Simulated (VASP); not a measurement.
C, 4 atoms in the cell. It takes space group P2_1/m (No. 11, monoclinic). Conventional cell: a = 2.352 Å, b = 6.887 Å, c = 2.461 Å, α = 90.00°, β = 115.64°, γ = 90.00°. C (site symmetry m) has 3 C at 1.36 to 1.48 Å within 1.8 Å. Within 1.8 Å of C (site symmetry m) lie 3 C at 1.36 to 1.48 Å.  This cell differs from its parent crystal: engineering shear strain xy -0.1000, normal strain along z +0.0467.

```yaml
Program: VASP 6.6.1
Task: single point
Functional: PBEsol
Dispersion: D3(BJ)
Potentials_or_basis: VASP PAW PBE potentials, release 64 (C)
Cutoff: 520 eV
k_mesh: 18 × 18 × 6
Occupations: gaussian, width 0.15 eV
Spin: no spin polarisation
Dipole_correction: no
Further_INCAR_settings: ALGO = Normal; EDIFF = 1e-06; NBANDS = 16
```

Potentials or basis: VASP PAW PBE potentials, release 64 (C).

Launch:

```bash
$ cat potpaw_PBE.64/C/POTCAR > POTCAR
$ mpirun -np 1 vasp_std > vasp.out
```

Hardware: 1 thread of Intel Xeon 8259CL, on a shared host.

**Question.** Estimate the wall time of this run.

**Answer.** It took 7.6 min on 1 thread of Intel Xeon 8259CL, with other jobs on the host, peak memory 0.38 GiB. Counts: scf iterations 12, k points 656.
